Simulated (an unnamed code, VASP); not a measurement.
## Two plane-wave programs on Be2CdO3

```
Be Cd O
1.0
     2.39970    1.38547    3.67930
    -2.39970    1.38547    3.67930
     0.00000   -2.77093    3.67930
Be Cd O
2 1 3
Direct
  0.62587 0.62587 0.62587
  0.37413 0.37413 0.37413
  0.00000 0.00000 0.00000
  0.00000 0.50000 0.00000
  0.50000 0.00000 0.00000
  0.00000 0.00000 0.50000
```

Change from the starting cell: species swapped into the Zr2V3Fe type (R-3m, No. 166).

Alike in both runs: task single point; functional PBE; k mesh 6 × 6 × 6; occupations gaussian, width 0.1 eV; no spin polarisation.

```csv
,VASP,unnamed code
version,VASP 6.6.1,unnamed code
potentials or method,"VASP PAW PBE potentials, release 64 (Be, Cd, O)","scalar-relativistic, plane waves, PAW"
plane-wave cutoff (eV),600,420
valence electrons in the cell,34,42
```

|  | VASP | unnamed code | unnamed code less VASP |
| --- | --- | --- | --- |
| gap on the k mesh at the Fermi level (eV) | none | none | - |
| pressure (GPa) | -5.9 | -6.4 | -0.43 |
| traceless stress, the component that is largest in VASP (GPa) | -16.95 | -17.52 | -0.572 |
| rms of the force components (eV/Å) | 0.040 | 0.041 | +0.0007 |

Atom by atom the forces differ by 0.001 eV/Å (rms over components). A gap of «none» marks a metal or a gap that the smearing closes. The functional is the same, so the differences come from potentials, cutoffs and numerics. VASP's potentials hold 34 valence electrons a cell and the unnamed code's 42, so a difference there can come from the potentials and not from the codes.

How long it took:

- unnamed code: 4.2 s of wall time on 1 thread of an Intel Xeon Platinum 8259CL (Skylake/Cascade Lake), started by `dft run input.yaml --threads 1 --pin off --max-ram 2560MiB --backend cpu --events-out ev --progress --plain --runs-dir out`.

Each run was timed once on a host shared with other jobs, which can slow it. A time includes anything else that the run computed. The unnamed code was a development build.
